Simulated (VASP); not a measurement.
**Al: single point with PBE**

Al, a slab with vacuum:

```xyz
4
Lattice="3.0029 0.0000 0.0000 0.0000 3.0029 0.0000 0.0000 0.0000 26.4045" Properties=species:S:1:pos:R:3 pbc="T T T"
Al    1.5014    0.0000   14.9829
Al    0.0000    1.5014   16.9458
Al    1.5014    0.0000   18.8748
Al    0.0000    1.5014   20.8684
```

```json
{
  "Program": "VASP 6.6.1",
  "Task": "single point",
  "Functional": "PBE",
  "Potentials or basis": "VASP PAW PBE potentials, release 64 (Al)",
  "Cutoff": "400 eV",
  "k mesh": "12 × 12 × 1",
  "Occupations": "methfessel-paxton, width 0.1 eV",
  "Spin": "no spin polarisation",
  "Dipole correction": "yes",
  "Further INCAR settings": "ALGO = Normal; EDIFF = 1e-06; NBANDS = 14; NELMDL = -8"
}
```

```
Largest force          : 0.039 eV/Å
Band gap on the k mesh : zero (bands 6 and 7 overlap by 2.98 eV)
```

Forces in eV/Å, atoms in the order of the input:
```
Al   0.000  0.000 -0.039
Al   0.000  0.000  0.037
Al   0.000  0.000  0.021
Al   0.000  0.000 -0.019
```

Levels at points of the mesh, in eV from the Fermi level:
| k point | band 3 | band 4 | band 5 | band 6 | band 7 | band 8 | band 9 | band 10 |
| --- | --- | --- | --- | --- | --- | --- | --- | --- |
| (0.00, 0.00, 0.00) | -6.53 | -3.64 | -1.33 | 2.12 | 3.73 | 4.44 | 4.49 | 4.77 |
| (0.50, 0.00, 0.00) | -4.73 | -4.73 | -2.59 | -2.58 | 0.27 | 0.28 | 2.64 | 2.65 |
| (0.50, 0.50, 0.00) | -1.71 | -1.69 | -1.30 | -1.30 | -0.20 | -0.19 | 0.76 | 0.76 |

Run time: 85 s on 1 thread of Intel Xeon 8481C (shared host), peak memory 0.26 GiB.
